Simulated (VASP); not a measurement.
# Fe (Pm-3m) in VASP: a series of runs, part 2 of 4

VASP 6.6.1. The steps go on from the part before.

**3. Electric field gradients, PBE, collinear spin, ferromagnetic start (volume scaled by 0.9405)**

The input, INCAR:

```
SYSTEM = Fe
PREC = Accurate
ENCUT = 520
EDIFF = 1E-8
ISMEAR = -1
SIGMA = 0.03
LREAL = .FALSE.
LASPH = .TRUE.
NELM = 150
ALGO = Normal
ISIF = 2
LWAVE = .FALSE.
LCHARG = .FALSE.
ISPIN = 2
MAGMOM = 3
LORBIT = 11
LMAXMIX = 4
GGA = PE
LEFG = .TRUE.
NBANDS = 14
```

The input, KPOINTS:

```
Automatic mesh
0
G
  18 18 18
  0 0 0
```

The input, POSCAR:

```
Fe
1.0
    2.3199158621      0.0000000000      0.0000000000
    0.0000000000      2.3199158621      0.0000000000
    0.0000000000      0.0000000000      2.3199158621
Fe
1
Direct
    0.0000000000      0.0000000000      0.0000000000
```

Potentials or basis: VASP PAW PBE potentials, release 64 (Fe).

Command:

```
> cat potpaw_PBE.64/Fe/POTCAR > POTCAR
> mpirun -np 1 vasp_std > vasp.out
```

OUTCAR:

```text
SYSTEM = Fe
   PREC = Accurate
   ENCUT = 520
   EDIFF = 1E-8
   ISMEAR = -1
   LREAL = .FALSE.
   LASPH = .TRUE.
   NELM = 150
   ISIF = 2
   ISPIN = 2
   LORBIT = 11
   GGA = PE

 ion  position               nearest neighbor table
   1  0.000  0.000  0.000-

  LATTYP: Found a simple cubic cell.
 ALAT       =     2.3199158621

  Lattice vectors:

 A1 = (   2.3199158621,   0.0000000000,   0.0000000000)
 A2 = (   0.0000000000,   2.3199158621,   0.0000000000)
 A3 = (   0.0000000000,   0.0000000000,   2.3199158621)

Analysis of symmetry for initial positions (statically):
=====================================================================
 Subroutine PRICEL returns:
 Original cell was already a primitive cell.

 Routine SETGRP: Setting up the symmetry group for a
 simple cubic supercell.

 Subroutine GETGRP returns: Found 48 space group operations
 (whereof 48 operations were pure point group operations)
 out of a pool of 48 trial point group operations.

The static configuration has the point symmetry O_h .

Analysis of symmetry for dynamics (positions and initial velocities):
=====================================================================
 Subroutine PRICEL returns:
 Original cell was already a primitive cell.

 Routine SETGRP: Setting up the symmetry group for a
 simple cubic supercell.

 Subroutine GETGRP returns: Found 48 space group operations
 (whereof 48 operations were pure point group operations)
 out of a pool of 48 trial point group operations.

The dynamic configuration has the point symmetry O_h .

Analysis of structural, dynamic, and magnetic symmetry:
=====================================================================
 Subroutine PRICEL returns:
 Original cell was already a primitive cell.

 Routine SETGRP: Setting up the symmetry group for a
 simple cubic supercell.

 Subroutine GETGRP returns: Found 48 space group operations
 (whereof 48 operations were pure point group operations)
 out of a pool of 48 trial point group operations.

The overall configuration has the point symmetry O_h .

 Subroutine INISYM returns: Found 48 space group operations
 (whereof 48 operations are pure point group operations),
 and found     1 'primitive' translations

----------------------------------------------------------------------------------------

                                     Primitive cell

  volume of cell :      12.4858

  direct lattice vectors                    reciprocal lattice vectors
     2.319915862  0.000000000  0.000000000     0.431050115  0.000000000  0.000000000
     0.000000000  2.319915862  0.000000000     0.000000000  0.431050115  0.000000000
     0.000000000  0.000000000  2.319915862     0.000000000  0.000000000  0.431050115

  length of vectors
     2.319915862  2.319915862  2.319915862     0.431050115  0.431050115  0.431050115

  position of ions in fractional coordinates (direct lattice)
     0.000000000  0.000000000  0.000000000

  ion indices of the primitive-cell ions
   primitive index   ion index
                 1           1

[... 108 lines left out ...]

 number of electron       7.9999994 magnetization       2.3058152

 Free energy of the ion-electron system (eV)
  ---------------------------------------------------
  ext. energy  EPLUGINS =         0.00000000
  ---------------------------------------------------
  free energy    TOTEN  =        -7.46685558 eV

  energy without entropy =       -7.46420593  energy(sigma->0) =       -7.46553076

 E-fermi :   5.2121     XC(G=0): -12.4848

 val. band max:        5.2056208539   @ k =   0.4444   0.1111   0.0556
 cond. band min:       5.2202540654   @ k =   0.5000   0.2222   0.1667
 fundamental gap:      0.0146332116
 Fermi energy:         5.2121034011

 spin component 1

 k-point     1 :       0.0000    0.0000    0.0000
  band No.  band energies     occupation
      1      -2.9110      1.00000
      2       1.1068      1.00000
      3       1.1068      1.00000
      4       4.7816      1.00000
      5       4.7816      1.00000
      6       4.7816      1.00000
      7      24.6881      0.00000
      8      24.6881      0.00000
      9      24.6881      0.00000
     10      28.7045      0.00000
     11      28.7045      0.00000
     12      33.3820      0.00000
     13      45.9070      0.00000
     14      45.9070      0.00000
[... 379 lines left out ...]
      3       2.5942      1.00000
      4       3.7788      1.00000
      5       4.0124      1.00000
      6       4.7180      1.00000
      7      13.2479      0.00000
      8      24.4950      0.00000
      9      29.3440      0.00000
     10      30.0058      0.00000
     11      32.6782      0.00000
     12      36.7242      0.00000
     13      38.8963      0.00000
     14      39.5680      0.00000

 [... further k-points ...]

 spin component 2

 k-point     1 :       0.0000    0.0000    0.0000
  band No.  band energies     occupation
      1      -2.6118      1.00000
      2       2.5167      1.00000
      3       2.5171      1.00000
      4       7.7533      0.00000
      5       7.7534      0.00000
      6       7.7540      0.00000
      7      25.3185      0.00000
      8      25.3185      0.00000
      9      25.3186      0.00000
     10      29.1346      0.00000
     11      29.1347      0.00000
     12      33.2460      0.00000
     13      46.3512      0.00000
     14      46.3512      0.00000
[... 379 lines left out ...]
      3       3.9300      1.00000
      4       6.4746      0.00000
      5       6.5720      0.00000
      6       7.6763      0.00000
      7      14.1332      0.00000
      8      25.0302      0.00000
      9      30.0995      0.00000
     10      30.1198      0.00000
     11      33.1847      0.00000
     12      37.1990      0.00000
     13      39.6346      0.00000
     14      39.9783      0.00000

 [... further k-points ...]
[... 5 lines left out ...]
  --------------------------------------------------------------------------------------
  -------------------------------------------------------------------------------------
  Total        0.7363456      0.7363456      0.7363456      0.0000000     -0.0000000     -0.0000000
  in kB       94.4877678     94.4877678     94.4877678      0.0000000     -0.0000000     -0.0000000
  external PRESSURE =      94.4877678 kB  Pullay stress =       0.0000000 kB

 VOLUME and BASIS-vectors are now :
 -----------------------------------------------------------------------------
  energy-cutoff  :      520.00
  volume of cell :       12.49
      direct lattice vectors                 reciprocal lattice vectors
     2.319915862  0.000000000  0.000000000     0.431050115  0.000000000  0.000000000
     0.000000000  2.319915862  0.000000000     0.000000000  0.431050115  0.000000000
     0.000000000  0.000000000  2.319915862     0.000000000  0.000000000  0.431050115

 POSITION                                       TOTAL-FORCE (eV/Angst)
 -----------------------------------------------------------------------------------
      0.00000      0.00000      0.00000         0.000000      0.000000      0.000000
 -----------------------------------------------------------------------------------
    total drift:                               -0.000000      0.000000      0.000000

  FREE ENERGIE OF THE ION-ELECTRON SYSTEM (eV)
  ---------------------------------------------------
  free  energy   TOTEN  =        -7.4668555846 eV

  energy  without entropy=       -7.4642059282  energy(sigma->0) =       -7.46553076

 Electric field gradients (V/A^2)
---------------------------------------------------------------------
 ion       V_xx      V_yy      V_zz      V_xy      V_xz      V_yz
---------------------------------------------------------------------
   1      -0.000     0.000    -0.000    -0.000     0.000     0.000
---------------------------------------------------------------------

 Electric field gradients after diagonalization (V/A^2)
 (convention: |V_zz| > |V_xx| > |V_yy|)
----------------------------------------------------------------------
 ion       V_xx      V_yy      V_zz     asymmetry (V_yy - V_xx)/ V_zz
----------------------------------------------------------------------
   1      -0.000    -0.000     0.000       0.190
----------------------------------------------------------------------

           NMR quadrupolar parameters

 Cq : quadrupolar parameter    Cq=e*Q*V_zz/h
 eta: asymmetry parameters     (V_yy - V_xx)/ V_zz
 Q  : nuclear electric quadrupole moment in mb (millibarn)
----------------------------------------------------------------------
 ion       Cq(MHz)       eta       Q (mb)
----------------------------------------------------------------------
   1       0.000       0.190       1.000
----------------------------------------------------------------------

 total charge

# of ion       s       p       d       tot
------------------------------------------
    1        0.519   0.450   6.319   7.289

 magnetization (x)

# of ion       s       p       d       tot
------------------------------------------
    1        0.003  -0.010   2.297   2.290
```

OSZICAR:

```text
N       E                     dE             d eps       ncg     rms          rms(c)
DAV:   1     0.234129562242E+02    0.23413E+02   -0.37781E+03 13312   0.676E+02
DAV:   2    -0.694069530674E+01   -0.30354E+02   -0.27756E+02 13334   0.126E+02
DAV:   3    -0.796705791117E+01   -0.10264E+01   -0.10179E+01 14630   0.242E+01
DAV:   4    -0.797080990295E+01   -0.37520E-02   -0.37516E-02 14708   0.133E+00
DAV:   5    -0.797083018183E+01   -0.20279E-04   -0.20279E-04 15098   0.102E-01    0.974E+00
DAV:   6    -0.755565168392E+01    0.41518E+00   -0.74893E+00 15128   0.313E+01    0.511E+00
DAV:   7    -0.747426528161E+01    0.81386E-01   -0.57390E-01 15110   0.840E+00    0.312E+00
DAV:   8    -0.747205108103E+01    0.22142E-02   -0.57786E-03 14258   0.486E-01    0.152E+00
DAV:   9    -0.746619904915E+01    0.58520E-02   -0.64074E-03 15232   0.442E-01    0.309E-01
DAV:  10    -0.746681587934E+01   -0.61683E-03   -0.37040E-04 14318   0.122E-01    0.638E-02
DAV:  11    -0.746685590932E+01   -0.40030E-04   -0.10637E-04 15302   0.725E-02    0.269E-02
DAV:  12    -0.746685593453E+01   -0.25209E-07   -0.28579E-06 14042   0.153E-02    0.176E-02
DAV:  13    -0.746685643055E+01   -0.49602E-06   -0.17277E-06 14818   0.970E-03    0.776E-03
DAV:  14    -0.746685562419E+01    0.80636E-06   -0.41372E-07 15110   0.562E-03    0.128E-03
DAV:  15    -0.746685557889E+01    0.45302E-07   -0.37651E-09  9814   0.747E-04    0.263E-04
DAV:  16    -0.746685558460E+01   -0.57142E-08   -0.13654E-09  7408   0.267E-04
   1 F= -.74668556E+01 E0= -.74655308E+01  d E =-.264966E-02  mag=     2.3058
```

stdout:

```text
POSCAR found type information on POSCAR Fe
 POSCAR found :  1 types and       1 ions
 scaLAPACK will be used
 LDA part: xc-table for (Slater+PW92), standard interpolation
 POSCAR, INCAR and KPOINTS ok, starting setup
 FFT: planning ... GRIDC
 FFT: planning ... GRID_SOFT
 FFT: planning ... GRID
 WAVECAR not read
 entering main loop
ion   1
```

It took 48 s on 1 thread of Intel Xeon 6975P-C, shared host; peak memory 0.17 GiB.

Results:

| Property | Result |
| --- | --- |
| Free energy | -7.4669 eV |
| Pressure | 9.4 GPa |
| Net moment | 2.31 μB per cell |
| Site moments | Fe +2.29 μB |
| Valence electrons inside the program's atomic spheres | Fe 7.29 |

Caveat: without QUAD_EFG the Cq values of the log hold for a quadrupole moment of 1 mb, not for the nuclei.

**4. Electric field gradients, PBE, collinear spin, ferromagnetic start (volume scaled by 0.98)**

The input, INCAR:

```
ALGO = Normal ; EDIFF = 1E-8
ENCUT = 520 ; GGA = PE
ISIF = 2 ; ISMEAR = -1
ISPIN = 2 ; LASPH = True
LCHARG = False ; LEFG = True
LMAXMIX = 4 ; LORBIT = 11
LREAL = False ; LWAVE = False
MAGMOM = 3 ; NBANDS = 14
NELM = 150 ; PREC = Accurate
SIGMA = 0.03
```

The input, KPOINTS:

```
k-points
0
Gamma
  18 18 18
```

The input, POSCAR:

```
Fe
1.0
    2.3519495022      0.0000000000      0.0000000000
    0.0000000000      2.3519495022      0.0000000000
    0.0000000000      0.0000000000      2.3519495022
Fe
1
Direct
    0.0000000000      0.0000000000      0.0000000000
```

Potentials or basis: VASP PAW PBE potentials, release 64 (Fe).

Command:

```
> cat potpaw_PBE.64/Fe/POTCAR > POTCAR
> mpirun -np 1 vasp_std > vasp.out
```

OUTCAR:

```text
EDIFF = 1E-8
   ENCUT = 520
   GGA = PE
   ISIF = 2
   ISMEAR = -1
   ISPIN = 2
   LASPH = True
   LORBIT = 11
   LREAL = False
   NELM = 150
   PREC = Accurate

 ion  position               nearest neighbor table
   1  0.000  0.000  0.000-

  LATTYP: Found a simple cubic cell.
 ALAT       =     2.3519495022

  Lattice vectors:

 A1 = (   2.3519495022,   0.0000000000,   0.0000000000)
 A2 = (   0.0000000000,   2.3519495022,   0.0000000000)
 A3 = (   0.0000000000,   0.0000000000,   2.3519495022)

Analysis of symmetry for initial positions (statically):
=====================================================================
 Subroutine PRICEL returns:
 Original cell was already a primitive cell.

 Routine SETGRP: Setting up the symmetry group for a
 simple cubic supercell.

 Subroutine GETGRP returns: Found 48 space group operations
 (whereof 48 operations were pure point group operations)
 out of a pool of 48 trial point group operations.

The static configuration has the point symmetry O_h .

Analysis of symmetry for dynamics (positions and initial velocities):
=====================================================================
 Subroutine PRICEL returns:
 Original cell was already a primitive cell.

 Routine SETGRP: Setting up the symmetry group for a
 simple cubic supercell.

 Subroutine GETGRP returns: Found 48 space group operations
 (whereof 48 operations were pure point group operations)
 out of a pool of 48 trial point group operations.

The dynamic configuration has the point symmetry O_h .

Analysis of structural, dynamic, and magnetic symmetry:
=====================================================================
 Subroutine PRICEL returns:
 Original cell was already a primitive cell.

 Routine SETGRP: Setting up the symmetry group for a
[... 972 lines left out ...]
      7      13.4412      0.00000
      8      24.1350      0.00000
      9      29.0663      0.00000
     10      29.1719      0.00000
     11      32.0380      0.00000
     12      35.9939      0.00000
     13      38.3796      0.00000
     14      38.7206      0.00000

 [... further k-points ...]
[... 5 lines left out ...]
  --------------------------------------------------------------------------------------
  -------------------------------------------------------------------------------------
  Total        0.2043224      0.2043224      0.2043224     -0.0000000     -0.0000000      0.0000000
  in kB       25.1618504     25.1618504     25.1618504     -0.0000000     -0.0000000      0.0000000
  external PRESSURE =      25.1618504 kB  Pullay stress =       0.0000000 kB

 VOLUME and BASIS-vectors are now :
 -----------------------------------------------------------------------------
  energy-cutoff  :      520.00
  volume of cell :       13.01
      direct lattice vectors                 reciprocal lattice vectors
     2.351949502  0.000000000  0.000000000     0.425179197  0.000000000  0.000000000
     0.000000000  2.351949502  0.000000000     0.000000000  0.425179197  0.000000000
     0.000000000  0.000000000  2.351949502     0.000000000  0.000000000  0.425179197

 POSITION                                       TOTAL-FORCE (eV/Angst)
 -----------------------------------------------------------------------------------
      0.00000      0.00000      0.00000         0.000000      0.000000      0.000000
 -----------------------------------------------------------------------------------
    total drift:                               -0.000000      0.000000      0.000000

  FREE ENERGIE OF THE ION-ELECTRON SYSTEM (eV)
  ---------------------------------------------------
  free  energy   TOTEN  =        -7.4860760350 eV

  energy  without entropy=       -7.4837996200  energy(sigma->0) =       -7.48493783

 Electric field gradients (V/A^2)
---------------------------------------------------------------------
 ion       V_xx      V_yy      V_zz      V_xy      V_xz      V_yz
---------------------------------------------------------------------
   1       0.000     0.000     0.000     0.000    -0.000    -0.000
---------------------------------------------------------------------

 Electric field gradients after diagonalization (V/A^2)
 (convention: |V_zz| > |V_xx| > |V_yy|)
----------------------------------------------------------------------
 ion       V_xx      V_yy      V_zz     asymmetry (V_yy - V_xx)/ V_zz
----------------------------------------------------------------------
   1       0.000     0.000     0.000      -0.682
----------------------------------------------------------------------

           NMR quadrupolar parameters

 Cq : quadrupolar parameter    Cq=e*Q*V_zz/h
 eta: asymmetry parameters     (V_yy - V_xx)/ V_zz
 Q  : nuclear electric quadrupole moment in mb (millibarn)
----------------------------------------------------------------------
 ion       Cq(MHz)       eta       Q (mb)
----------------------------------------------------------------------
   1       0.000      -0.682       1.000
----------------------------------------------------------------------

 total charge

# of ion       s       p       d       tot
------------------------------------------
    1        0.504   0.424   6.285   7.213

 magnetization (x)

# of ion       s       p       d       tot
------------------------------------------
    1        0.002  -0.011   2.340   2.330
```

OSZICAR:

```text
N       E                     dE             d eps       ncg     rms          rms(c)
DAV:   1     0.238049272551E+02    0.23805E+02   -0.37723E+03 13158   0.671E+02
DAV:   2    -0.695663154194E+01   -0.30762E+02   -0.28002E+02 13352   0.125E+02
DAV:   3    -0.800973493827E+01   -0.10531E+01   -0.10443E+01 14798   0.244E+01
DAV:   4    -0.801375855093E+01   -0.40236E-02   -0.40232E-02 14702   0.137E+00
DAV:   5    -0.801378100378E+01   -0.22453E-04   -0.22453E-04 14846   0.107E-01    0.936E+00
DAV:   6    -0.759073303129E+01    0.42305E+00   -0.81626E+00 15056   0.323E+01    0.547E+00
DAV:   7    -0.749385885958E+01    0.96874E-01   -0.68435E-01 14998   0.901E+00    0.314E+00
DAV:   8    -0.749122364551E+01    0.26352E-02   -0.60448E-03 14088   0.507E-01    0.142E+00
DAV:   9    -0.748584753823E+01    0.53761E-02   -0.55035E-03 15434   0.395E-01    0.237E-01
DAV:  10    -0.748603992281E+01   -0.19238E-03   -0.64239E-04 14238   0.143E-01    0.474E-02
DAV:  11    -0.748607453364E+01   -0.34611E-04   -0.65398E-05 14570   0.601E-02    0.295E-02
DAV:  12    -0.748607460860E+01   -0.74962E-07   -0.35201E-06 14204   0.175E-02    0.122E-02
DAV:  13    -0.748607641394E+01   -0.18053E-05   -0.20188E-06 14240   0.110E-02    0.210E-03
DAV:  14    -0.748607602791E+01    0.38603E-06   -0.11119E-07 14858   0.359E-03    0.488E-04
DAV:  15    -0.748607603499E+01   -0.70752E-08   -0.10743E-09  9502   0.276E-04
   1 F= -.74860760E+01 E0= -.74849378E+01  d E =-.227642E-02  mag=     2.3427
```

Run time: 44 s. Hardware: 1 thread of Intel Xeon 6975P-C, shared host; peak memory 0.17 GiB.

Results:

| Property | Result |
| --- | --- |
| Free energy | -7.4861 eV |
| Pressure | 2.5 GPa |
| Net moment | 2.34 μB per cell |
| Site moments | Fe +2.33 μB |
| Valence electrons inside the program's atomic spheres | Fe 7.21 |

Caveat: without QUAD_EFG the Cq values of the log hold for a quadrupole moment of 1 mb, not for the nuclei.

(Part 2 of 4 ends here.)
